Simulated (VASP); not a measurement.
# As (Cmce) in VASP: relaxation of cell and atoms with PBEsol

Aim: the relaxation of cell and atoms of As with PBEsol.

All numbers are computed with VASP 6.6.1; they aren't measurements. Logs are shortened: lines on timing, memory, paths and dates and some standing lists are left out, and cuts for length are marked.

### Step 1. The cell of the first run

Symmetry: Cmce, No. 64, orthorhombic system. Conventional cell: a = 3.736 Å, b = 10.830 Å, c = 4.299 Å, α = 90.00°, β = 90.00°, γ = 90.00°. As (site symmetry m) has 5 As at 2.49 to 3.22 Å within 3.3 Å.

### Step 2. Relaxation of cell and atoms, PBEsol

File INCAR:

```
ALGO = Normal
EDIFF = 1E-6
EDIFFG = -0.005
ENCUT = 600
GGA = PS
IBRION = 2
ISIF = 3
ISMEAR = 0
LASPH = True
LCHARG = False
LREAL = False
LWAVE = False
NELM = 100
NSW = 70
PREC = Accurate
SIGMA = 0.1
```

File KPOINTS:

```
k-points
0
Gamma
  12 12 10
```

File POSCAR:

```
As
1.0
    1.8680572768     -5.4147564453      0.0000000000
    1.8680572768      5.4147564453      0.0000000000
    0.0000000000      0.0000000000      4.2989676045
As
4
Direct
    0.1126485188      0.8873514812      0.0555640984
    0.6126485188      0.3873514812      0.4444359016
    0.8873514812      0.1126485188      0.9444359016
    0.3873514812      0.6126485188      0.5555640984
```

Potentials or basis: VASP PAW PBE potentials, release 64 (As).

On the command line:

```bash
cat potpaw_PBE.64/As/POTCAR > POTCAR
mpirun -np 1 vasp_std > vasp.out
```

OUTCAR:

```text
EDIFF = 1E-6
   EDIFFG = -0.005
   ENCUT = 600
   GGA = PS
   IBRION = 2
   ISIF = 3
   ISMEAR = 0
   LASPH = True
   LREAL = False
   NELM = 100
   NSW = 70
   PREC = Accurate

 ion  position               nearest neighbor table
   1  0.113  0.887  0.056-   3 2.49   2 2.51   2 2.51
   2  0.613  0.387  0.444-   4 2.49   1 2.51   1 2.51
   3  0.887  0.113  0.944-   1 2.49   4 2.51   4 2.51
   4  0.387  0.613  0.556-   2 2.49   3 2.51   3 2.51

  LATTYP: Found a base centered orthorhombic cell.
 ALAT       =     3.7361145536
 B/A-ratio  =     2.8986030100
 C/A-ratio  =     1.1506519789

  Lattice vectors:

 A1 = (   1.8680572768,  -5.4147564453,   0.0000000000)
 A2 = (   1.8680572768,   5.4147564453,   0.0000000000)
 A3 = (   0.0000000000,   0.0000000000,   4.2989676045)

Analysis of symmetry for initial positions (statically):
=====================================================================
 Subroutine PRICEL returns:
 Original cell was already a primitive cell.

 Routine SETGRP: Setting up the symmetry group for a
 base centered orthorhombic supercell.

 Subroutine GETGRP returns: Found  8 space group operations
 (whereof  4 operations were pure point group operations)
 out of a pool of  8 trial point group operations.

The static configuration has the point symmetry C_2h.
 The point group associated with its full space group is D_2h.

Analysis of symmetry for dynamics (positions and initial velocities):
=====================================================================
 Subroutine PRICEL returns:
 Original cell was already a primitive cell.

 Routine SETGRP: Setting up the symmetry group for a
 base centered orthorhombic supercell.

 Subroutine GETGRP returns: Found  8 space group operations
 (whereof  4 operations were pure point group operations)
 out of a pool of  8 trial point group operations.

The dynamic configuration has the point symmetry C_2h.
 The point group associated with its full space group is D_2h.

 Subroutine INISYM returns: Found  8 space group operations
 (whereof  4 operations are pure point group operations),
 and found     1 'primitive' translations

----------------------------------------------------------------------------------------

[... 115 lines left out ...]
     AMIX     =   0.40;   BMIX     =  1.00
     AMIX_MAG =   1.60;   BMIX_MAG =  1.00
  volume/ion in A,a.u.               =      21.74       146.72
  Fermi-wavevector in a.u.,A,eV,Ry     =   1.002991  1.895378 13.687340  1.005991
  Thomas-Fermi vector in A             =   2.135514
   LORBIT       =      0    0 simple, 1 ext, 2 COOP (PROOUT), +10 PAW based schemes
   GGA     = PS    functional components
   LHFCALC =     F    Hartree Fock is set to
   AEXX    =    0.0000 exact exchange contribution
   IVDW    =     0    specifies the selected vdW correction
   LEPSILON=     F    determine dielectric tensor
   LRPA    =     F    only Hartree local field effects (RPA)
 conjugate gradient relaxation of ions
 non-spin polarized calculation
 Gauss-broadening in eV      SIGMA  =   0.10
  energy-cutoff  :      600.00
  volume of cell :       86.97
 maximum number of plane-waves:      2951
 NGX is ok and might be reduce to    48

--------------------------------------- Ionic step        1  -------------------------------------------

 number of electron      20.0000001 magnetization

 Free energy of the ion-electron system (eV)
  ---------------------------------------------------
  ext. energy  EPLUGINS =         0.00000000
  ---------------------------------------------------
  free energy    TOTEN  =       -20.25364835 eV

  energy without entropy =      -20.25232060  energy(sigma->0) =      -20.25298448

------------------------ aborting loop because EDIFF is reached ----------------------------------------

  FORCE on cell =-STRESS in cart. coord.  units (eV):
  Direction    XX          YY          ZZ          XY          YZ          ZX
  --------------------------------------------------------------------------------------
  -------------------------------------------------------------------------------------
  Total       -0.0096885      0.1081107     -0.0284431      0.0000000      0.0000000      0.0000000
  in kB       -0.1784852      1.9916633     -0.5239915      0.0000000      0.0000000      0.0000000
  external PRESSURE =       0.4297289 kB  Pullay stress =       0.0000000 kB
[... 177 lines left out ...]
--------------------------------------- Ionic step        6  -------------------------------------------

 number of electron      20.0000000 magnetization

 Free energy of the ion-electron system (eV)
  ---------------------------------------------------
  ext. energy  EPLUGINS =         0.00000000
  ---------------------------------------------------
  free energy    TOTEN  =       -20.25398162 eV

  energy without entropy =      -20.25263277  energy(sigma->0) =      -20.25330720

 E-fermi :   4.9118     XC(G=0): -10.0582

 val. band max:        4.8874279848   @ k =  -0.4167   0.4167   0.0000
 cond. band min:       4.9178462776   @ k =   0.5000   0.4167   0.1000
 fundamental gap:      0.0304182927
 Fermi energy:         4.9117813651

 k-point     1 :       0.0000    0.0000    0.0000
  band No.  band energies     occupation
      1      -9.8936      2.00000
      2      -6.9588      2.00000
      3      -4.2167      2.00000
      4      -1.2800      2.00000
      5      -0.9677      2.00000
      6       0.6619      2.00000
      7       1.6024      2.00000
      8       2.6809      2.00000
      9       2.8882      2.00000
     10       4.0615      2.00000
     11       6.8357      0.00000
     12       7.2825      0.00000
     13       7.3809      0.00000
     14       8.5271      0.00000
[... 377 lines left out ...]
      1      -9.0785      2.00000
      2      -6.9439      2.00000
      3      -5.2676      2.00000
      4      -2.5631      2.00000
      5       0.2426      2.00000
      6       0.9952      2.00000
      7       1.6264      2.00000
      8       2.4884      2.00000
      9       2.8954      2.00000
     10       4.1044      2.00000
     11       5.7529      0.00000
     12       6.8145      0.00000
     13       7.1400      0.00000
     14       8.2522      0.00000

 [... further k-points ...]

------------------------ aborting loop because EDIFF is reached ----------------------------------------

  FORCE on cell =-STRESS in cart. coord.  units (eV):
  Direction    XX          YY          ZZ          XY          YZ          ZX
  --------------------------------------------------------------------------------------
  -------------------------------------------------------------------------------------
  Total        0.0055130      0.0054623     -0.0110815      0.0000000     -0.0000000      0.0000000
  in kB        0.1013509      0.1004190     -0.2037219      0.0000000     -0.0000000      0.0000000
  external PRESSURE =      -0.0006506 kB  Pullay stress =       0.0000000 kB
[... 19 lines left out ...]
  FREE ENERGIE OF THE ION-ELECTRON SYSTEM (eV)
  ---------------------------------------------------
  free  energy   TOTEN  =       -20.2539816183 eV

  energy  without entropy=      -20.2526327744  energy(sigma->0) =      -20.25330720

 reached required accuracy - stopping structural energy minimisation
```

OSZICAR:

```text
N       E                     dE             d eps       ncg     rms          rms(c)
DAV:   1     0.773337990533E+02    0.77334E+02   -0.87579E+03  7224   0.134E+03
DAV:   2    -0.149522311853E+02   -0.92286E+02   -0.89945E+02  9514   0.176E+02
DAV:   3    -0.202816303833E+02   -0.53294E+01   -0.52726E+01  9530   0.456E+01
[... 32 lines left out ...]
       N       E                     dE             d eps       ncg     rms          rms(c)
DAV:   1    -0.202539963510E+02   -0.33339E-04   -0.13909E-03  7596   0.216E-01    0.191E-02
DAV:   2    -0.202539893783E+02    0.69727E-05   -0.76626E-05  9618   0.531E-02    0.138E-02
DAV:   3    -0.202539821402E+02    0.72381E-05   -0.10664E-05  7944   0.177E-02    0.291E-03
DAV:   4    -0.202539816183E+02    0.52194E-06   -0.85671E-07  4698   0.540E-03
   6 F= -.20253982E+02 E0= -.20253307E+02  d E =-.186395E-04
```

It took 7.2 min on 1 thread of Intel Xeon 6975P-C (Granite Rapids), shared host; peak memory 0.53 GiB.

Results:

```yaml
Free_energy: -20.2540 eV
Relaxed_volume: 21.79 Å³/atom
Relaxed_cell: a = 5.748 Å, b = 5.748 Å, c = 4.293 Å, α = 90.00°, β = 90.00°, γ = 142.09°
Space_group_after_relaxing_to_0.1_Å: Cmce (No. 64)
Energy_gained_by_relaxing: 0.1 meV/atom
Ionic_steps: 6
Pressure_after_relaxing: 0.0 GPa
Band_gap_on_the_k_mesh: zero (bands 10 and 11 overlap by 0.44 eV)
```

Forces on the atoms (eV/Å):
```
As   0.000  0.001  0.002
As   0.000  0.001 -0.002
As   0.000 -0.001 -0.002
As   0.000 -0.001  0.002
```

Step by step:
```tsv
step	energy change (eV)	largest force (eV/Å)	pressure (GPa)	volume (Å³)
1	0.0000	0.0092	0.04	86.97
2	-0.0001	0.0218	-0.02	87.04
3	-0.0001	0.0286	-0.05	87.08
4	-0.0002	0.0227	-0.02	87.08
5	-0.0003	0.0081	0.05	87.08
6	-0.0003	0.0025	0.00	87.15
```

Final structure:
```xyz
4
Lattice="1.8673 -5.4364 0.0000 1.8673 5.4364 0.0000 0.0000 0.0000 4.2925" Properties=species:S:1:pos:R:3 pbc="T T T"
As    1.8673    4.2160    0.2367
As    1.8673   -1.2204    1.9095
As    1.8673   -4.2160    4.0558
As    1.8673    1.2204    2.3830
```

Caveat: the PAW data sets were made with another functional, which shifts forces and pressure a little.

The gap in the log of VASP goes by the Fermi energy; the results here count the filled bands.